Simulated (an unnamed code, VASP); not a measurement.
**KLaZrNbO6 in VASP and in the unnamed code**

```
K La Zr Nb O
1.0
     0.00000    4.10602    4.10602
     4.10602    0.00000    4.10602
     4.10602    4.10602    0.00000
K La Zr Nb O
1 1 1 1 6
Direct
  0.25000 0.25000 0.25000
  0.75000 0.75000 0.75000
  0.50000 0.50000 0.50000
  0.00000 0.00000 0.00000
  0.75478 0.24522 0.24522
  0.24522 0.75478 0.75478
  0.75478 0.75478 0.24522
  0.24522 0.24522 0.75478
  0.24522 0.75478 0.24522
  0.75478 0.24522 0.75478
```

Alike in both runs: functional PBE; k mesh 6 × 6 × 6; occupations fermi-dirac, width 0.1 eV; no spin polarisation.

The unnamed code relaxed the structure, and its values are those at the end. VASP's run is a single point on that final structure, the one shown.

```csv
,VASP,unnamed code
version,VASP 6.6.1,unnamed code
potentials or method,"VASP PAW PBE potentials, release 64 (K_sv, La, Zr_sv, Nb_sv, O), cutoff 520 eV","plane waves, PAW"
valence electrons in the cell,81,81
```

The unnamed code gave:

- gap on the k mesh at the Fermi level (eV): none
- pressure (GPa): 0.0
- rms of the force components (eV/Å): 0.005

Problem. Estimate VASP's values.

Solution. gap on the k mesh at the Fermi level (eV): none; pressure (GPa): -0.1; rms of the force components (eV/Å): 0.020.

A gap of «none» marks a metal or a gap that the smearing closes. With one functional, cell and mesh, what is left measures potentials, basis and numerics.

Spin-orbit coupling is off throughout.
